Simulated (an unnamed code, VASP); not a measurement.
Si in VASP and in the unnamed code

```xyz
17
Lattice="0.0000 5.4300 5.4300 5.4300 0.0000 5.4300 5.4300 5.4300 0.0000" Properties=species:S:1:pos:R:3 pbc="T T T"
Si   -0.0011    0.0013   -0.0128
Si    1.3340    1.3345    1.3299
Si    2.7155    2.7156   -0.0382
Si    4.0959    4.0964    1.3304
Si    2.7123   -0.0343    2.7096
Si    4.0903    1.3407    4.0843
Si    5.4654    2.7187    2.7095
Si    6.7829    4.0781    4.0744
Si   -0.0346    2.7128    2.7099
Si    1.3390    4.0920    4.0856
Si    2.7182    5.4657    2.7099
Si    4.0781    6.7829    4.0746
Si    2.7149    2.7159    5.4595
Si    4.0754    4.0758    6.7804
Si    5.4304    5.4303    5.4296
Si    6.7850    6.7853    6.7802
Si    8.1439    8.1463    2.7020
```

Alike in both runs: functional LDA; k mesh 2 × 2 × 2; occupations gaussian, width 0.02 eV; no spin polarisation.

The unnamed code relaxed the structure, and its values are those at the end. VASP's run is a single point on that final structure, the one shown.

|  | VASP | unnamed code |
| --- | --- | --- |
| version | VASP 6.6.1 | unnamed code |
| potentials or method | VASP PAW LDA potentials, release 64 (Si), cutoff 520 eV | scalar-relativistic, plane waves, PAW |
| valence electrons in the cell | 68 | 68 |

```csv
,VASP,unnamed code,unnamed code less VASP
rms of the force components (eV/Å),0.010,0.010,+0.0006
```

LDA's correlation is that of Perdew and Zunger in VASP and of Perdew and Wang (1992) in the unnamed code.

The k mesh is coarse, so the values compare programs but aren't converged.

Run times:

- unnamed code: 14 s of wall time on 1 thread of an Arm Neoverse V2, started by `dft run input.yaml --threads 1 --pin off --max-ram 3072MiB --backend cpu --events-out ev --progress --plain --runs-dir out`.

Each run was timed once on a shared host, so it is rough. The unnamed code's time covers its whole relaxation, of 4 steps. The unnamed code was a development build. These times show the scale of the cost.
